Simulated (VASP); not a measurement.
# Si10H4F in VASP: single point with LDA

Aim: the single point of Si10H4F with LDA.

Program: VASP 6.6.1. These are calculated values, not measurements. Logs are shortened: lines on timing, memory, paths and dates and some standing lists are left out, and cuts for length are marked.

## (1) The cell of the first run

The cell holds a slab with vacuum, 30 atoms: a = 7.679 Å, b = 7.679 Å, c = 19.256 Å, α = 90.00°, β = 90.00°, γ = 90.00°.

## (2) Single point, LDA

Input file INCAR:

```
SYSTEM = Si10H4F
  PREC = Accurate
  ENCUT = 520
  EDIFF = 1E-6
  ISMEAR = -1
  SIGMA = 0.05
  LREAL = .FALSE.
  LASPH = .TRUE.
  NELM = 120
  ALGO = Normal
  ISIF = 2
  LWAVE = .FALSE.
  LCHARG = .FALSE.
  GGA = CA
  NBANDS = 72
  GGA_COMPAT = .FALSE.
  NELMDL = -8
```

Input file KPOINTS:

```
Automatic mesh
0
G
  1 1 1
  0 0 0
```

Input file POSCAR:

```
Si10H4F
1.0
    7.6791800000      0.0000000000      0.0000000000
    0.0000000000      7.6791800000      0.0000000000
    0.0000000000      0.0000000000     19.2555000000
H Si F
8 20 2
Direct
    0.4093926695      0.0000000000      0.0519332139
    0.0906086327      0.0000000000      0.0519332139
    0.9093939718      0.0000000000      0.0519332139
    0.5906099349      0.0000000000      0.0519332139
    0.4093926695      0.5000013022      0.0519332139
    0.0906086327      0.5000013022      0.0519332139
    0.9093939718      0.5000013022      0.0519332139
    0.5906099349      0.5000013022      0.0519332139
    0.2500006511      0.0000000000      0.0968814105
    0.7500019533      0.0000000000      0.0968814105
    0.2500006511      0.5000013022      0.0968814105
    0.7500019533      0.5000013022      0.0968814105
    0.2499746067      0.2479170953      0.1548025240
    0.7509265312      0.2462502507      0.1554880424
    0.2497662511      0.7513432424      0.1631378048
    0.7509004868      0.7519552869      0.1629560385
    0.0012501335      0.2321341602      0.2151281452
    0.5003789467      0.2312616712      0.2163589624
    0.0011850224      0.7338543959      0.2212147179
    0.4998841022      0.7346878182      0.2221391291
   -0.0017710224     -0.0203928024      0.2807301810
    0.5064603252     -0.0189994244      0.2841421931
   -0.0018752002      0.4985688576      0.2888473423
    0.5021890358      0.4975401019      0.2882760770
    0.2449089616      0.0817274761      0.3363454597
    0.7699389779      0.0720259194      0.3448832801
    0.2496490511      0.3690107538      0.2868583002
    0.7514343979      0.3591919971      0.2889148555
   -0.0906216549      0.1033704119      0.4089377061
    0.2122622468      0.1893301108      0.4298356314
```

Potentials or basis: VASP PAW LDA potentials, release 64 (H, Si, F).

On the command line:

```console
$ cat potpaw_LDA.64/H/POTCAR potpaw_LDA.64/Si/POTCAR potpaw_LDA.64/F/POTCAR > POTCAR
$ mpirun -np 1 vasp_gam > vasp.out
```

OUTCAR:

```text
SYSTEM = Si10H4F
   PREC = Accurate
   ENCUT = 520
   EDIFF = 1E-6
   ISMEAR = -1
   LREAL = .FALSE.
   LASPH = .TRUE.
   NELM = 120
   ISIF = 2
   GGA = CA
   NELMDL = -8

 ion  position               nearest neighbor table
   1  0.409  0.000  0.052-   9 1.50
   2  0.091  0.000  0.052-   9 1.50
   3  0.909  0.000  0.052-  10 1.50
   4  0.591  0.000  0.052-  10 1.50
   5  0.409  0.500  0.052-  11 1.50
   6  0.091  0.500  0.052-  11 1.50
   7  0.909  0.500  0.052-  12 1.50
   8  0.591  0.500  0.052-  12 1.50
   9  0.250  0.000  0.097-   1 1.50   2 1.50  13 2.21  15 2.30
  10  0.750  0.000  0.097-   4 1.50   3 1.50  14 2.20  16 2.29
  11  0.250  0.500  0.097-   5 1.50   6 1.50  13 2.23  15 2.31
  12  0.750  0.500  0.097-   8 1.50   7 1.50  14 2.25  16 2.32
  13  0.250  0.248  0.155-   9 2.21  11 2.23  17 2.24  18 2.26  27 2.71
  14  0.751  0.246  0.155-  10 2.20  17 2.24  12 2.25  18 2.26  28 2.71
  15  0.250  0.751  0.163-  19 2.22  20 2.24   9 2.30  11 2.31
  16  0.751  0.752  0.163-  19 2.23  20 2.24  10 2.29  12 2.32
  17  0.001  0.232  0.215-  13 2.24  14 2.24  21 2.31  23 2.49  28 2.58  27 2.58
  18  0.500  0.231  0.216-  14 2.26  13 2.26  22 2.32  24 2.47  28 2.58  27 2.58
  19  0.001  0.734  0.221-  21 2.21  15 2.22  23 2.23  16 2.23
  20  0.500  0.735  0.222-  24 2.22  15 2.24  22 2.24  16 2.24
  21  0.998  0.980  0.281-  19 2.21  26 2.26  25 2.31  17 2.31
  22  0.506  0.981  0.284-  20 2.24  18 2.32  25 2.38  26 2.44
  23  0.998  0.499  0.289-  27 2.17  28 2.18  19 2.23  17 2.49
  24  0.502  0.498  0.288-  27 2.18  28 2.19  20 2.22  18 2.47
  25  0.245  0.082  0.336-  30 2.00  21 2.31  22 2.38  27 2.40
  26  0.770  0.072  0.345-  29 1.65  21 2.26  22 2.44  28 2.46
  27  0.250  0.369  0.287-  23 2.17  24 2.18  25 2.40  17 2.58  18 2.58  13 2.71
  28  0.751  0.359  0.289-  23 2.18  24 2.19  26 2.46  18 2.58  17 2.58  14 2.71
  29  0.909  0.103  0.409-  26 1.65
  30  0.212  0.189  0.430-  25 2.00

  LATTYP: Found a simple tetragonal cell.
 ALAT       =     7.6791800000
 C/A-ratio  =     2.5074942898

  Lattice vectors:

 A1 = (   7.6791800000,   0.0000000000,   0.0000000000)
 A2 = (   0.0000000000,   7.6791800000,   0.0000000000)
 A3 = (   0.0000000000,   0.0000000000,  19.2555000000)

Analysis of symmetry for initial positions (statically):
=====================================================================
 Subroutine PRICEL returns:
 Original cell was already a primitive cell.

 Routine SETGRP: Setting up the symmetry group for a
 simple tetragonal supercell.

 Subroutine GETGRP returns: Found  1 space group operations
 (whereof  1 operations were pure point group operations)
 out of a pool of 16 trial point group operations.

[... 153 lines left out ...]
   ISYM   =      2    0-nonsym 1-usesym 2-fastsym
   POTIM  = 0.5000    time-step for ionic-motion
   TEBEG  =    0.0;   TEEND  =   0.0 temperature during run
   PSTRESS=    0.0 pullay stress
   NELECT =     102.0000    total number of electrons
   NUPDOWN=      -1.0000    fix difference up-down
   EMIN   =  10.00;   EMAX   =-10.00  energy-range for DOS
   EFERMI =   0.00;   METHOD = LEGACY
   ISMEAR =    -1;   SIGMA  =   0.05  broadening in eV -4-tet -1-fermi 0-gaus
   EFERMI_NEDOS =   21; number of points for ismear=-14 and -15
   IALGO  =     38    algorithm
   IMIX   =      4    mixing-type and parameters
     AMIX     =   0.40;   BMIX     =  1.00
     AMIX_MAG =   1.60;   BMIX_MAG =  1.00
  volume/ion in A,a.u.               =      37.85       255.42
  Fermi-wavevector in a.u.,A,eV,Ry     =   0.733185  1.385518  7.313945  0.537560
  Thomas-Fermi vector in A             =   1.825831
   LORBIT       =      0    0 simple, 1 ext, 2 COOP (PROOUT), +10 PAW based schemes
   GGA     = CA    functional components
   LHFCALC =     F    Hartree Fock is set to
   AEXX    =    0.0000 exact exchange contribution
   IVDW    =     0    specifies the selected vdW correction
   LEPSILON=     F    determine dielectric tensor
   LRPA    =     F    only Hartree local field effects (RPA)
 non-spin polarized calculation
  energy-cutoff  :      520.00
  volume of cell :     1135.49
 maximum number of plane-waves:     15256
 NGX is ok and might be reduce to    60

 number of electron     101.9999993 magnetization

 Free energy of the ion-electron system (eV)
  ---------------------------------------------------
  ext. energy  EPLUGINS =         0.00000000
  ---------------------------------------------------
  free energy    TOTEN  =      -143.68027313 eV

  energy without entropy =     -143.68010918  energy(sigma->0) =     -143.68019116

 E-fermi :  -1.2473     XC(G=0):  -4.3020

 val. band max:       -1.7358328489   @ k =   0.0000   0.0000   0.0000
 cond. band min:      -0.7731169096   @ k =   0.0000   0.0000   0.0000
 fundamental gap:      0.9627159393
 Fermi energy:        -1.2472548620

 k-point     1 :       0.0000    0.0000    0.0000
  band No.  band energies     occupation
      1     -25.7168      2.00000
      2     -22.9239      2.00000
      3     -13.8426      2.00000
      4     -12.0844      2.00000
      5     -11.7082      2.00000
      6     -11.6788      2.00000
[... 55 lines left out ...]
     62       1.1321      0.00000
     63       1.5058      0.00000
 [bands above 63 left out]

------------------------ aborting loop because EDIFF is reached ----------------------------------------

  FORCE on cell =-STRESS in cart. coord.  units (eV):
  Direction    XX          YY          ZZ          XY          YZ          ZX
  --------------------------------------------------------------------------------------
  -------------------------------------------------------------------------------------
  Total       56.6955534     20.1499844      0.7809923      0.2106639     -3.3264165     -1.6903444
  in kB       79.9972551     28.4315673      1.1019778      0.2972461     -4.6935637     -2.3850709
  external PRESSURE =      36.5102668 kB  Pullay stress =       0.0000000 kB

 VOLUME and BASIS-vectors are now :
 -----------------------------------------------------------------------------
  energy-cutoff  :      520.00
  volume of cell :     1135.49
      direct lattice vectors                 reciprocal lattice vectors
     7.679180000  0.000000000  0.000000000     0.130222237  0.000000000  0.000000000
     0.000000000  7.679180000  0.000000000     0.000000000  0.130222237  0.000000000
     0.000000000  0.000000000 19.255500000     0.000000000  0.000000000  0.051933214

 POSITION                                       TOTAL-FORCE (eV/Angst)
 -----------------------------------------------------------------------------------
      3.14380      0.00000      1.00000        -0.539747     -0.039771     -0.041506
      0.69580      0.00000      1.00000         0.531779     -0.038559     -0.017221
      6.98340      0.00000      1.00000        -0.545579     -0.033242     -0.056028
      4.53540      0.00000      1.00000         0.545404     -0.041382     -0.039287
      3.14380      3.83960      1.00000        -0.684025      0.008102     -0.046226
      0.69580      3.83960      1.00000         0.589629      0.025847      0.094369
[... 22 lines left out ...]
      6.98328      0.79380      7.87430        -1.562939     -0.109414      0.335088
      1.63000      1.45390      8.27670         0.955947     -1.725647     -3.301384
 -----------------------------------------------------------------------------------
    total drift:                               -0.000700      0.000516     -0.002324

  FREE ENERGIE OF THE ION-ELECTRON SYSTEM (eV)
  ---------------------------------------------------
  free  energy   TOTEN  =      -143.6802731305 eV

  energy  without entropy=     -143.6801091833  energy(sigma->0) =     -143.68019116
```

stdout:

```text
POSCAR found type information on POSCAR H SiF
 POSCAR found :  3 types and      30 ions
 scaLAPACK will be used
 -----------------------------------------------------------------------------
|                                                                             |
|                                                                             |
|     You have a (more or less) 'large supercell' and for larger cells it     |
|     might be more efficient to use real-space projection operators.         |
|     Therefore, try LREAL= Auto in the INCAR file.                           |
|     Mind: For very accurate calculation, you might also keep the            |
|     reciprocal projection scheme (i.e. LREAL=.FALSE.).                      |
|                                                                             |
 -----------------------------------------------------------------------------

 LDA part: xc-table for (Slater(with rela. corr.)+CA(PZ))
 , standard interpolation
 POSCAR, INCAR and KPOINTS ok, starting setup
 FFT: planning ... GRIDC
 FFT: planning ... GRID_SOFT
 FFT: planning ... GRID
 WAVECAR not read
 entering main loop
```

It took 3 min on 1 thread of Intel Xeon 8481C, shared host; peak memory 0.73 GiB.

Results:

```
Free energy   : -143.6803 eV
Largest force : 3.846 eV/Å
```

Forces on the atoms (eV/Å):
```
H   -0.540 -0.040 -0.042
H    0.532 -0.039 -0.017
H   -0.546 -0.033 -0.056
H    0.545 -0.041 -0.039
H   -0.684  0.008 -0.046
H    0.590  0.026  0.094
H   -0.628  0.002  0.027
H    0.664  0.023  0.022
Si  -0.004 -0.802 -0.783
Si  -0.003 -0.862 -0.872
Si   0.301  0.618 -0.671
Si  -0.098  0.549 -0.553
Si   0.040  0.537  0.955
Si  -0.009  0.730  0.934
Si   0.072 -0.117 -1.036
Si  -0.065 -0.152 -0.958
Si  -0.042  0.201  0.342
Si   0.147  0.146  0.327
Si   0.011 -0.063  0.435
Si   0.156  0.058  0.554
Si   0.166  0.469  0.370
Si  -0.180  0.794  1.888
Si  -0.025 -0.260  0.426
Si   0.049 -0.434  0.462
Si  -0.119  1.896  2.259
Si   0.299  0.745 -1.179
Si   0.027 -1.042 -0.008
Si  -0.049 -1.081  0.133
F   -1.563 -0.109  0.335
F    0.956 -1.726 -3.301
```

Caveat: the k points lie up to 0.82 Å⁻¹ apart, too coarse for converged energies, forces and pressures; there is no dipole correction, which matters where the two faces differ.
